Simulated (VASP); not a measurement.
# YbCu2Te4 (P-42m) in VASP: single point with PBE

Aim: the single point of YbCu2Te4 with PBE.

All numbers are computed with VASP 6.6.1; they aren't measurements. Logs are shortened: lines on timing, memory, paths and dates and some standing lists are left out, and cuts for length are marked.

## 1. The cell of the first run

The structure is tetragonal, space group P-42m (No. 111). The conventional cell has a = 5.374 Å, b = 5.374 Å, c = 7.684 Å, α = 90.00°, β = 90.00°, γ = 90.00°. Yb (site symmetry -42m) has 4 Te at 3.08 Å within 4.0 Å. Cu (site symmetry 222) has 4 Te at 2.56 Å within 3.4 Å. Within 3.4 Å of Te (site symmetry m) lie 2 Cu at 2.56 Å and 1 Yb at 3.08 Å and 1 Te at 3.21 Å.

## 2. Single point, PBE

INCAR

```
SYSTEM = YbCu2Te4
PREC = Accurate
ENCUT = 520
EDIFF = 1E-7
ISMEAR = 0
SIGMA = 0.2
LREAL = .False.
LASPH = .True.
NELM = 100
ALGO = Normal
ISIF = 2
LWAVE = .False.
LCHARG = .False.
GGA = PE
NBANDS = 44
```

KPOINTS

```
Automatic mesh
0
Gamma
  3 3 3
  0 0 0
```

POSCAR

```
YbCu2Te4
1.0
    5.3742493738      0.0000000000      0.0000000000
    0.0000000000      5.3742493738      0.0000000000
    0.0000000000      0.0000000000      7.6844751397
Yb Cu Te
1 2 4
Direct
    0.0000000000      0.0000000000      0.0000000000
    0.0000000000      0.5000000000      0.5000000000
    0.5000000000      0.0000000000      0.5000000000
    0.7109789067      0.7109789067      0.2800239530
    0.2890210933      0.2890210933      0.2800239530
    0.2890210933      0.7109789067      0.7199760470
    0.7109789067      0.2890210933      0.7199760470
```

Potentials or basis: VASP PAW PBE potentials, release 64 (Yb, Cu, Te).

Started as:

```console
$ cat potpaw_PBE.64/Yb/POTCAR potpaw_PBE.64/Cu/POTCAR potpaw_PBE.64/Te/POTCAR > POTCAR
$ mpirun -np 1 vasp_std > vasp.out
```

OUTCAR:

```text
SYSTEM = YbCu2Te4
   PREC = Accurate
   ENCUT = 520
   EDIFF = 1E-7
   ISMEAR = 0
   LREAL = .False.
   LASPH = .True.
   NELM = 100
   ISIF = 2
   GGA = PE

 ion  position               nearest neighbor table
   1  0.000  0.000  0.000-   4 3.08   5 3.08   6 3.08   7 3.08
   2  0.000  0.500  0.500-   4 2.56   5 2.56   6 2.56   7 2.56
   3  0.500  0.000  0.500-   4 2.56   5 2.56   6 2.56   7 2.56
   4  0.711  0.711  0.280-   2 2.56   3 2.56   1 3.08   5 3.21
   5  0.289  0.289  0.280-   2 2.56   3 2.56   1 3.08   4 3.21
   6  0.289  0.711  0.720-   2 2.56   3 2.56   1 3.08   7 3.21
   7  0.711  0.289  0.720-   2 2.56   3 2.56   1 3.08   6 3.21

  LATTYP: Found a simple tetragonal cell.
 ALAT       =     5.3742493738
 C/A-ratio  =     1.4298694767

  Lattice vectors:

 A1 = (   5.3742493738,   0.0000000000,   0.0000000000)
 A2 = (   0.0000000000,   5.3742493738,   0.0000000000)
 A3 = (   0.0000000000,   0.0000000000,   7.6844751397)

Analysis of symmetry for initial positions (statically):
=====================================================================
 Subroutine PRICEL returns:
 Original cell was already a primitive cell.

 Routine SETGRP: Setting up the symmetry group for a
 simple tetragonal supercell.

 Subroutine GETGRP returns: Found  8 space group operations
 (whereof  8 operations were pure point group operations)
 out of a pool of 16 trial point group operations.

The static configuration has the point symmetry D_2d.

Analysis of symmetry for dynamics (positions and initial velocities):
=====================================================================
 Subroutine PRICEL returns:
 Original cell was already a primitive cell.

 Routine SETGRP: Setting up the symmetry group for a
 simple tetragonal supercell.

 Subroutine GETGRP returns: Found  8 space group operations
 (whereof  8 operations were pure point group operations)
 out of a pool of 16 trial point group operations.

The dynamic configuration has the point symmetry D_2d.

 Subroutine INISYM returns: Found  8 space group operations
 (whereof  8 operations are pure point group operations),
 and found     1 'primitive' translations

----------------------------------------------------------------------------------------

                                     Primitive cell

  volume of cell :     221.9473

  direct lattice vectors                    reciprocal lattice vectors
     5.374249374  0.000000000  0.000000000     0.186072497  0.000000000  0.000000000
     0.000000000  5.374249374  0.000000000     0.000000000  0.186072497  0.000000000
     0.000000000  0.000000000  7.684475140     0.000000000  0.000000000  0.130132505

  length of vectors
     5.374249374  5.374249374  7.684475140     0.186072497  0.186072497  0.130132505

  position of ions in fractional coordinates (direct lattice)
     0.000000000  0.000000000  0.000000000
     0.000000000  0.500000000  0.500000000
     0.500000000  0.000000000  0.500000000
     0.710978907  0.710978907  0.280023953
     0.289021093  0.289021093  0.280023953
     0.289021093  0.710978907  0.719976047
     0.710978907  0.289021093  0.719976047

  ion indices of the primitive-cell ions
   primitive index   ion index
                 1           1
                 2           2
                 3           3
                 4           4
                 5           5
                 6           6
                 7           7

----------------------------------------------------------------------------------------

 KPOINTS: Automatic mesh

Automatic generation of k-mesh.
 Grid dimensions read from file:
 generate k-points for:    3    3    3

 Generating k-lattice:

  Cartesian coordinates                     Fractional coordinates (reciprocal lattice)
     0.062024166  0.000000000  0.000000000     0.333333333  0.000000000  0.000000000
     0.000000000  0.062024166  0.000000000     0.000000000  0.333333333  0.000000000
     0.000000000  0.000000000  0.043377502     0.000000000  0.000000000  0.333333333

  Length of vectors
     0.062024166  0.062024166  0.043377502

  Shift w.r.t. Gamma in fractional coordinates (k-lattice)
     0.000000000  0.000000000  0.000000000

 Subroutine IBZKPT returns following result:
 ===========================================

 Found      6 irreducible k-points:

 Following reciprocal coordinates:
            Coordinates               Weight
  0.000000  0.000000  0.000000      1.000000
  0.333333  0.000000  0.000000      4.000000
  0.333333  0.333333  0.000000      4.000000
  0.000000  0.000000  0.333333      2.000000
  0.333333  0.000000  0.333333      8.000000
  0.333333  0.333333  0.333333      8.000000
   k-points           NKPTS =      6   k-points in BZ     NKDIM =      6   number of bands    NBANDS=     44
   number of dos      NEDOS =    301   number of ions     NIONS =      7
   total plane-waves  NPLWV =  96000
   dimension x,y,z NGX =    40 NGY =   40 NGZ =   60
   dimension x,y,z NGXF=    80 NGYF=   80 NGZF=  120
   ions per type =               1   2   4
   NGX,Y,Z   is equivalent  to a cutoff of  12.37, 12.37, 12.98 a.u.
   NGXF,Y,Z  is equivalent  to a cutoff of  24.75, 24.75, 25.96 a.u.
 SYSTEM =  YbCu2Te4
   PREC   = accura    normal or accurate (medium, high low for compatibility)
   ISTART =      0    job   : 0-new  1-cont  2-samecut
   ICHARG =      2    charge: 1-file 2-atom 10-const
   ISPIN  =      1    spin polarized calculation?
   LNONCOLLINEAR =      F non collinear calculations
   LSORBIT =      F    spin-orbit coupling
   LASPH  =      T    aspherical Exc in radial PAW
   ENCUT  =  520.0 eV  38.22 Ry    6.18 a.u.   9.99  9.99 14.29*2*pi/ulx,y,z
   NELM   =    100;   NELMIN=  2; NELMDL= -5     # of ELM steps
   EDIFF  = 0.1E-06   stopping-criterion for ELM
   LREAL  =      F    real-space projection
   EDIFFG = 0.1E-05   stopping-criterion for IOM
   NSW    =      0    number of steps for IOM
   IBRION =     -1    ionic relax: 0-MD 1-quasi-New 2-CG
   NFREE  =      0    steps in history (QN), initial steepest desc. (CG)
   ISIF   =      2    stress and relaxation
   ISYM   =      2    0-nonsym 1-usesym 2-fastsym
   POTIM  = 0.5000    time-step for ionic-motion
   TEBEG  =    0.0;   TEEND  =   0.0 temperature during run
   PSTRESS=    0.0 pullay stress
   NELECT =      70.0000    total number of electrons
   NUPDOWN=      -1.0000    fix difference up-down
   EMIN   =  10.00;   EMAX   =-10.00  energy-range for DOS
   EFERMI =   0.00;   METHOD = LEGACY
   ISMEAR =     0;   SIGMA  =   0.20  broadening in eV -4-tet -1-fermi 0-gaus
   EFERMI_NEDOS =   21; number of points for ismear=-14 and -15
   IALGO  =     38    algorithm
   IMIX   =      4    mixing-type and parameters
     AMIX     =   0.40;   BMIX     =  1.00
     AMIX_MAG =   1.60;   BMIX_MAG =  1.00
  volume/ion in A,a.u.               =      31.71       213.97
  Fermi-wavevector in a.u.,A,eV,Ry     =   1.114357  2.105829 16.895591  1.241791
  Thomas-Fermi vector in A             =   2.250951
   LORBIT       =      0    0 simple, 1 ext, 2 COOP (PROOUT), +10 PAW based schemes
   GGA     = PE    functional components
   LHFCALC =     F    Hartree Fock is set to
   AEXX    =    0.0000 exact exchange contribution
   IVDW    =     0    specifies the selected vdW correction
   LEPSILON=     F    determine dielectric tensor
   LRPA    =     F    only Hartree local field effects (RPA)
 non-spin polarized calculation
 Gauss-broadening in eV      SIGMA  =   0.20
  energy-cutoff  :      520.00
  volume of cell :      221.95
 maximum number of plane-waves:      5994
 NGX is ok and might be reduce to    40
   NGX = 19   NGY = 19   NGZ = 29

 number of electron      70.0000007 magnetization

 Free energy of the ion-electron system (eV)
  ---------------------------------------------------
  ext. energy  EPLUGINS =         0.00000000
  ---------------------------------------------------
  free energy    TOTEN  =       -25.31065659 eV

  energy without entropy =      -25.14141845  energy(sigma->0) =      -25.22603752

 E-fermi :   3.8384     XC(G=0):  -8.8632

 val. band max:        3.8381046386   @ k =   0.3333   0.0000   0.3333
 cond. band min:       3.8735077156   @ k =   0.3333   0.0000   0.3333
 fundamental gap:      0.0354030770
 Fermi energy:         3.8384346233

 k-point     1 :       0.0000    0.0000    0.0000
  band No.  band energies     occupation
      1     -47.9268      2.00000
      2     -20.2763      2.00000
      3     -20.2763      2.00000
      4     -20.2681      2.00000
      5      -8.0887      2.00000
      6      -7.3233      2.00000
[... 36 lines left out ...]
     43       7.3376      0.00000
     44       8.1914      0.00000

 k-point     2 :       0.3333    0.0000    0.0000
  band No.  band energies     occupation
      1     -47.9268      2.00000
      2     -20.2780      2.00000
      3     -20.2762      2.00000
      4     -20.2678      2.00000
      5      -7.7811      2.00000
      6      -7.1568      2.00000
[... 36 lines left out ...]
     43       8.4128      0.00000
     44       8.5383      0.00000

 k-point     3 :       0.3333    0.3333    0.0000
  band No.  band energies     occupation
      1     -47.9268      2.00000
      2     -20.2778      2.00000
      3     -20.2778      2.00000
      4     -20.2676      2.00000
      5      -7.5157      2.00000
      6      -7.0495      2.00000
[... 36 lines left out ...]
     43       8.2920      0.00000
     44       8.5547      0.00000

 k-point     4 :       0.0000    0.0000    0.3333
  band No.  band energies     occupation
      1     -47.9268      2.00000
      2     -20.2763      2.00000
      3     -20.2763      2.00000
      4     -20.2681      2.00000
      5      -8.0058      2.00000
      6      -7.4412      2.00000
[... 36 lines left out ...]
     43       7.6800      0.00000
     44       8.4821      0.00000

 k-point     5 :       0.3333    0.0000    0.3333
  band No.  band energies     occupation
      1     -47.9268      2.00000
      2     -20.2780      2.00000
      3     -20.2762      2.00000
      4     -20.2679      2.00000
      5      -7.7236      2.00000
      6      -7.2326      2.00000
[... 36 lines left out ...]
     43       8.3339      0.00000
     44       8.6667      0.00000

 k-point     6 :       0.3333    0.3333    0.3333
  band No.  band energies     occupation
      1     -47.9268      2.00000
      2     -20.2778      2.00000
      3     -20.2778      2.00000
      4     -20.2676      2.00000
      5      -7.4781      2.00000
      6      -7.0912      2.00000
[... 36 lines left out ...]
     43       8.0414      0.00000
     44       8.6554      0.00000

------------------------ aborting loop because EDIFF is reached ----------------------------------------

  FORCE on cell =-STRESS in cart. coord.  units (eV):
  Direction    XX          YY          ZZ          XY          YZ          ZX
  --------------------------------------------------------------------------------------
  -------------------------------------------------------------------------------------
  Total        0.1593813      0.1593813      0.1025579      0.0000000      0.0000000      0.0000000
  in kB        1.1505302      1.1505302      0.7403380      0.0000000      0.0000000      0.0000000
  external PRESSURE =       1.0137995 kB  Pullay stress =       0.0000000 kB

 VOLUME and BASIS-vectors are now :
 -----------------------------------------------------------------------------
  energy-cutoff  :      520.00
  volume of cell :      221.95
      direct lattice vectors                 reciprocal lattice vectors
     5.374249374  0.000000000  0.000000000     0.186072497  0.000000000  0.000000000
     0.000000000  5.374249374  0.000000000     0.000000000  0.186072497  0.000000000
     0.000000000  0.000000000  7.684475140     0.000000000  0.000000000  0.130132505

 POSITION                                       TOTAL-FORCE (eV/Angst)
 -----------------------------------------------------------------------------------
      0.00000      0.00000      0.00000         0.000000      0.000000      0.000000
      0.00000      2.68712      3.84224         0.000000      0.000000      0.000000
      2.68712      0.00000      3.84224         0.000000      0.000000      0.000000
      3.82098      3.82098      2.15184         0.017186      0.017186     -0.081556
      1.55327      1.55327      2.15184        -0.017186     -0.017186     -0.081556
      1.55327      3.82098      5.53264        -0.017186      0.017186      0.081556
      3.82098      1.55327      5.53264         0.017186     -0.017186      0.081556
 -----------------------------------------------------------------------------------
    total drift:                                0.000000      0.000000     -0.000000

  FREE ENERGIE OF THE ION-ELECTRON SYSTEM (eV)
  ---------------------------------------------------
  free  energy   TOTEN  =       -25.3106565926 eV

  energy  without entropy=      -25.1414184498  energy(sigma->0) =      -25.22603752
```

Wall time 3.1 min (1 thread of AMD EPYC 9R14 (Zen 4), shared host); peak memory 0.31 GiB.

What came out:

```
Free energy            : -25.3107 eV
Pressure               : 0.1 GPa
Largest force          : 0.085 eV/Å
Band gap on the k mesh : zero (band 35 reaches 3.90 eV, above the bottom of band 36 at 3.53 eV)
```

Forces on the atoms (eV/Å):
```
Yb   0.000  0.000  0.000
Cu   0.000  0.000  0.000
Cu   0.000  0.000  0.000
Te   0.017  0.017 -0.082
Te  -0.017 -0.017 -0.082
Te  -0.017  0.017  0.082
Te   0.017 -0.017  0.082
```

Levels at points of the mesh, in eV from the Fermi level:
```
           k point  band 33  band 34  band 35  band 36  band 37  band 38
(0.00, 0.00, 0.00)    -0.32    -0.04    -0.04     0.66     0.66     1.68
```

Caveat: the k points lie up to 0.39 Å⁻¹ apart; spin-orbit coupling is left out, which moves the levels of the heavy elements; without U or exact exchange the f levels are misplaced, which can close gaps and shift moments and volumes.
